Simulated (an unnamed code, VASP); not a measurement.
P in VASP and in the unnamed code

POSCAR

```
P
1.0
    1.6998393003      0.9814026776      3.0357896117
   -1.6998393003      0.9814026776      3.0357896117
    0.0000000000     -1.9628053552      3.0357896117
P
2
Direct
    0.2270802500      0.2270802500      0.2270802500
    0.7729197500      0.7729197500      0.7729197500
```

The input INCAR.step1:

```
SYSTEM = P
PREC = Accurate
ENCUT = 520
ISMEAR = 0
SIGMA = 0.15
LREAL = .FALSE.
LASPH = .TRUE.
NELM = 60
NBANDS = 12
GGA = PE
ALGO = Normal
EDIFF = 1E-4
LWAVE = .TRUE.
LCHARG = .FALSE.
```

The input INCAR.step2:

```
SYSTEM = P
PREC = Accurate
ENCUT = 520
EDIFF = 1E-6
ISMEAR = 0
SIGMA = 0.15
LREAL = .FALSE.
LASPH = .TRUE.
NELM = 60
ALGO = Normal
ISIF = 2
LWAVE = .FALSE.
LCHARG = .FALSE.
METAGGA = R2SCAN
LMIXTAU = .TRUE.
NBANDS = 12
ISTART = 1
```

Contents of KPOINTS:

```
Automatic mesh
0
G
  18 18 18
  0 0 0
```

Input for the unnamed code:

```yaml
crystal:
  lattice:
    - [1.6998393003, 0.9814026776, 3.0357896117]
    - [-1.6998393003, 0.9814026776, 3.0357896117]
    - [0.0, -1.9628053552, 3.0357896117]
  atoms:
    - { symbol: P, position: [0.22708025, 0.22708025, 0.22708025] }
    - { symbol: P, position: [0.77291975, 0.77291975, 0.77291975] }
basis:
  ecutwfc: 500
kpoints:
  mp_grid: { grid: [18, 18, 18] }
hamiltonian:
  xc: r2scan
scf:
  occupations: { method: gaussian, width: 0.15 }
output:
  forces: true
  stress: true
  eigenvalues: true
```

Change from the starting cell: strain -0.015 along x and y, -0.030 along z, atoms carried along.

Alike in both runs: task single point; functional r2SCAN; k mesh 18 × 18 × 18; occupations gaussian, width 0.15 eV; no spin polarisation.

|  | VASP | unnamed code |
| --- | --- | --- |
| version | VASP 6.6.1 | unnamed code |
| potentials or method | VASP PAW PBE potentials, release 64 (P) | scalar-relativistic, plane waves, PAW |
| plane-wave cutoff (eV) | 520 | 500 |
| valence electrons in the cell | 10 | 10 |

```tsv
	VASP	unnamed code	unnamed code less VASP
gap on the k mesh at the Fermi level (eV)	none	none	-
pressure (GPa)	5.9	6.6	+0.66
traceless stress, the component that is largest in VASP (GPa)	-1.24	-1.45	-0.209
rms of the force components (eV/Å)	0.253	0.307	+0.0542
```

VASP's potentials were made for PBE, not for r2SCAN. Atom by atom the forces differ by 0.054 eV/Å (rms over components). A gap of «none» marks a metal or a gap that the smearing closes.

Run times:

- unnamed code: 10 s of wall time on 1 thread of an Intel Xeon 6975P-C (Granite Rapids), started by `dft run input.yaml --threads 1 --pin off --max-ram 2560MiB --backend cpu --events-out ev --progress --plain --runs-dir out`.

Each run was timed once on a host shared with other jobs, which can slow it. A run may also have computed things that aren't shown. The unnamed code was a development build. These times show the scale of the cost.
